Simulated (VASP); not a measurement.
# NiSO in VASP: single point with PBE

Aim: the single point of NiSO with PBE.

Program: VASP 6.6.1. These are calculated values, not measurements. Logs are shortened: lines on timing, memory, paths and dates and some standing lists are left out, and cuts for length are marked.

## 1. The cell of the first run

The cell holds a slab with vacuum, 3 atoms: a = 3.414 Å, b = 3.414 Å, c = 29.097 Å, α = 90.00°, β = 90.00°, γ = 120.00°.

## 2. Single point, PBE

The input, INCAR:

```
PREC = Accurate
ENCUT = 520
EDIFF = 1E-6
ISMEAR = 0
SIGMA = 0.01
LREAL = F
LASPH = T
NELM = 120
ALGO = Normal
ISIF = 2
LWAVE = F
LCHARG = T
LDIPOL = T
IDIPOL = 3
DIPOL = 0.5 0.5 0.309
GGA = PE
LELF = T
LVHAR = T
LVACPOTAV = T
NBANDS = 22
GGA_COMPAT = F
NELMDL = -8
```

The input, KPOINTS:

```
regular mesh
0
Gamma
  12 12 1
```

The input, POSCAR:

```
NiSO
1.0
    3.4144144047      0.0000000000      0.0000000000
   -1.7072072024      2.9569696135      0.0000000000
    0.0000000000      0.0000000000     29.0965856008
Ni O S
1 1 1
Direct
    0.3333333333      0.6666666667      0.3093977121
    0.6666666667      0.3333333333      0.3383742404
    0.6666666667      0.3333333333      0.2801719777
```

Potentials or basis: VASP PAW PBE potentials, release 64 (Ni_sv_GW, O, S).

The run is started by

```sh
cat potpaw_PBE.64/Ni_sv_GW/POTCAR potpaw_PBE.64/O/POTCAR potpaw_PBE.64/S/POTCAR > POTCAR
mpirun -np 1 vasp_std > vasp.out
```

OUTCAR:

```text
PREC = Accurate
   ENCUT = 520
   EDIFF = 1E-6
   ISMEAR = 0
   LREAL = F
   LASPH = T
   NELM = 120
   ISIF = 2
   GGA = PE
   NELMDL = -8

 ion  position               nearest neighbor table
   1  0.333  0.667  0.309-   2 2.14   2 2.14   2 2.14   3 2.15   3 2.15   3 2.15
   2  0.667  0.333  0.338-   3 1.69   1 2.14   1 2.14   1 2.14
   3  0.667  0.333  0.280-   2 1.69   1 2.15   1 2.15   1 2.15

  LATTYP: Found a hexagonal cell.
 ALAT       =     3.4144144047
 C/A-ratio  =     8.5216913216

  Lattice vectors:

 A1 = (   3.4144144047,   0.0000000000,   0.0000000000)
 A2 = (  -1.7072072024,   2.9569696135,   0.0000000000)
 A3 = (   0.0000000000,   0.0000000000,  29.0965856008)

Analysis of symmetry for initial positions (statically):
=====================================================================
 Subroutine PRICEL returns:
 Original cell was already a primitive cell.

 Routine SETGRP: Setting up the symmetry group for a
 hexagonal supercell.

 Subroutine GETGRP returns: Found  6 space group operations
 (whereof  6 operations were pure point group operations)
 out of a pool of 24 trial point group operations.

The static configuration has the point symmetry C_3v.

Analysis of symmetry for dynamics (positions and initial velocities):
=====================================================================
 Subroutine PRICEL returns:
 Original cell was already a primitive cell.

 Routine SETGRP: Setting up the symmetry group for a
 hexagonal supercell.

 Subroutine GETGRP returns: Found  6 space group operations
 (whereof  6 operations were pure point group operations)
 out of a pool of 24 trial point group operations.

The dynamic configuration has the point symmetry C_3v.

 Subroutine INISYM returns: Found  6 space group operations
 (whereof  6 operations are pure point group operations),
 and found     1 'primitive' translations

----------------------------------------------------------------------------------------

                                     Primitive cell

  volume of cell :     293.7684

  direct lattice vectors                    reciprocal lattice vectors
     3.414414405  0.000000000  0.000000000     0.292875990  0.169092032  0.000000000
    -1.707207202  2.956969614  0.000000000     0.000000000  0.338184064  0.000000000
     0.000000000  0.000000000 29.096585601     0.000000000  0.000000000  0.034368294

  length of vectors
     3.414414405  3.414414405 29.096585601     0.338184064  0.338184064  0.034368294

[... 79 lines left out ...]
   NSW    =      0    number of steps for IOM
   IBRION =     -1    ionic relax: 0-MD 1-quasi-New 2-CG
   NFREE  =      0    steps in history (QN), initial steepest desc. (CG)
   ISIF   =      2    stress and relaxation
   ISYM   =      2    0-nonsym 1-usesym 2-fastsym
   POTIM  = 0.5000    time-step for ionic-motion
   TEBEG  =    0.0;   TEEND  =   0.0 temperature during run
   PSTRESS=    0.0 pullay stress
   NELECT =      30.0000    total number of electrons
   NUPDOWN=      -1.0000    fix difference up-down
   EMIN   =  10.00;   EMAX   =-10.00  energy-range for DOS
   EFERMI =   0.00;   METHOD = LEGACY
   ISMEAR =     0;   SIGMA  =   0.01  broadening in eV -4-tet -1-fermi 0-gaus
   EFERMI_NEDOS =   21; number of points for ismear=-14 and -15
   IALGO  =     38    algorithm
   IMIX   =      4    mixing-type and parameters
     AMIX     =   0.40;   BMIX     =  1.00
     AMIX_MAG =   1.60;   BMIX_MAG =  1.00
  volume/ion in A,a.u.               =      97.92       660.82
  Fermi-wavevector in a.u.,A,eV,Ry     =   0.765209  1.446036  7.966826  0.585545
  Thomas-Fermi vector in A             =   1.865280
   LORBIT       =      0    0 simple, 1 ext, 2 COOP (PROOUT), +10 PAW based schemes
   GGA     = PE    functional components
   LHFCALC =     F    Hartree Fock is set to
   AEXX    =    0.0000 exact exchange contribution
   IVDW    =     0    specifies the selected vdW correction
   LEPSILON=     F    determine dielectric tensor
   LRPA    =     F    only Hartree local field effects (RPA)
 non-spin polarized calculation
 Gauss-broadening in eV      SIGMA  =   0.01
  energy-cutoff  :      520.00
  volume of cell :      293.77
 maximum number of plane-waves:      7959
 NGX is ok and might be reduce to    28
   NGX = 13   NGY = 13   NGZ =109

 dipolmoment           0.000000      0.000000     -0.045381 electrons x Angstroem

 number of electron      30.0000002 magnetization

 dipolmoment           0.000000      0.000000      0.092731 electrons x Angstroem

 Free energy of the ion-electron system (eV)
  ---------------------------------------------------
  ext. energy  EPLUGINS =         0.00000000
  ---------------------------------------------------
  free energy    TOTEN  =       -15.88395469 eV

  energy without entropy =      -15.88395469  energy(sigma->0) =      -15.88395469

 E-fermi :  -2.8562     XC(G=0):  -1.9007

 val. band max:       -3.1834480984   @ k =   0.0000   0.0000   0.0000
 cond. band min:      -2.7442553873   @ k =   0.3333   0.3333   0.0000
 fundamental gap:      0.4391927111
 Fermi energy:        -2.8562178777

 k-point     1 :       0.0000    0.0000    0.0000
  band No.  band energies     occupation
      1    -106.7864      2.00000
      2     -67.3972      2.00000
      3     -67.1415      2.00000
      4     -67.1415      2.00000
      5     -24.7433      2.00000
      6     -17.0644      2.00000
[... 464 lines left out ...]
     21       5.6691      0.00000
     22       5.8649      0.00000

------------------------ aborting loop because EDIFF is reached ----------------------------------------

  FORCE on cell =-STRESS in cart. coord.  units (eV):
  Direction    XX          YY          ZZ          XY          YZ          ZX
  --------------------------------------------------------------------------------------
  -------------------------------------------------------------------------------------
  Total        0.7045070      0.7045070      0.3568275     -0.0000000      0.0000000      0.0000000
  in kB        3.8422955      3.8422955      1.9460937     -0.0000000      0.0000000      0.0000000
  external PRESSURE =       3.2102282 kB  Pullay stress =       0.0000000 kB

 VOLUME and BASIS-vectors are now :
 -----------------------------------------------------------------------------
  energy-cutoff  :      520.00
  volume of cell :      293.77
      direct lattice vectors                 reciprocal lattice vectors
     3.414414405  0.000000000  0.000000000     0.292875990  0.169092032  0.000000000
    -1.707207202  2.956969614  0.000000000     0.000000000  0.338184064  0.000000000
     0.000000000  0.000000000 29.096585601     0.000000000  0.000000000  0.034368294

 POSITION                                       TOTAL-FORCE (eV/Angst)
 -----------------------------------------------------------------------------------
     -0.00000      1.97131      9.00242         0.000000      0.000000     -0.058368
      1.70721      0.98566      9.84554        -0.000000     -0.000000      0.445674
      1.70721      0.98566      8.15205        -0.000000      0.000000     -0.387306
 -----------------------------------------------------------------------------------
    total drift:                                0.000001      0.000000     -0.003160

  FREE ENERGIE OF THE ION-ELECTRON SYSTEM (eV)
  ---------------------------------------------------
  free  energy   TOTEN  =       -15.8839546862 eV

  energy  without entropy=      -15.8839546862  energy(sigma->0) =      -15.88395469

 vacuum level on the upper side and lower side of the slab         2.246         0.584
```

OSZICAR:

```text
N       E                     dE             d eps       ncg     rms          rms(c)
DAV:   1     0.259293062317E+03    0.25929E+03   -0.15731E+04  1404   0.124E+03
DAV:   2     0.849908922128E+01   -0.25079E+03   -0.24236E+03  1458   0.626E+02
DAV:   3    -0.228752513189E+02   -0.31374E+02   -0.30302E+02  1436   0.171E+02
DAV:   4    -0.243699962886E+02   -0.14947E+01   -0.14670E+01  1284   0.408E+01
[... 21 lines left out ...]
DAV:  26    -0.158839436935E+02   -0.92089E-05   -0.72566E-07   754   0.142E-02    0.134E-03
DAV:  27    -0.158839482654E+02   -0.45718E-05   -0.66421E-07   654   0.153E-02    0.452E-04
DAV:  28    -0.158839524015E+02   -0.41362E-05   -0.30523E-07   664   0.693E-03    0.480E-04
DAV:  29    -0.158839539519E+02   -0.15504E-05   -0.12985E-07   640   0.944E-03    0.181E-04
DAV:  30    -0.158839546862E+02   -0.73426E-06   -0.74042E-08   704   0.630E-03
   1 F= -.15883955E+02 E0= -.15883955E+02  d E =-.283581E-58
```

stdout:

```text
POSCAR found type information on POSCAR NiO S
 POSCAR found :  3 types and       3 ions
 scaLAPACK will be used
 LDA part: xc-table for (Slater+PW92), standard interpolation
 POSCAR, INCAR and KPOINTS ok, starting setup
 FFT: planning ... GRIDC
 FFT: planning ... GRID_SOFT
 FFT: planning ... GRID
 WAVECAR not read
 entering main loop
 -----------------------------------------------------------------------------
|                                                                             |
|           W    W    AA    RRRRR   N    N  II  N    N   GGGG   !!!           |
|           W    W   A  A   R    R  NN   N  II  NN   N  G    G  !!!           |
|           W    W  A    A  R    R  N N  N  II  N N  N  G       !!!           |
|           W WW W  AAAAAA  RRRRR   N  N N  II  N  N N  G  GGG   !            |
|           WW  WW  A    A  R   R   N   NN  II  N   NN  G    G                |
|           W    W  A    A  R    R  N    N  II  N    N   GGGG   !!!           |
|                                                                             |
|     Did not find any points to average over, which means that no vacuum     |
|     field-free region was found. Please increase the size of  your cell     |
|     in the dimension of the dipole correction to obtain accurate            |
|     workfunction values.                                                    |
|                                                                             |
 -----------------------------------------------------------------------------
```

Wall time 2.9 min (1 thread of Intel Xeon 6975P-C (Granite Rapids), shared host); peak memory 0.52 GiB.

What came out:

* Free energy: -15.8840 eV
* Largest force: 0.446 eV/Å
* Band gap on the k mesh: 0.44 eV (least direct gap 0.81 eV)

Forces in eV/Å, atoms in the order of the input:
```
Ni   0.000  0.000 -0.058
O    0.000  0.000  0.446
S    0.000  0.000 -0.387
```

Levels at points of the mesh, in eV from the valence-band top:
| k point | band 13 | band 14 | band 15 | band 16 | band 17 | band 18 |
| --- | --- | --- | --- | --- | --- | --- |
| (0.00, 0.00, 0.00) | -0.81 | -0.81 | 0.00 | 0.93 | 0.93 | 3.06 |
| (0.50, 0.00, 0.00) | -2.11 | -1.59 | -1.28 | 0.77 | 2.07 | 5.11 |
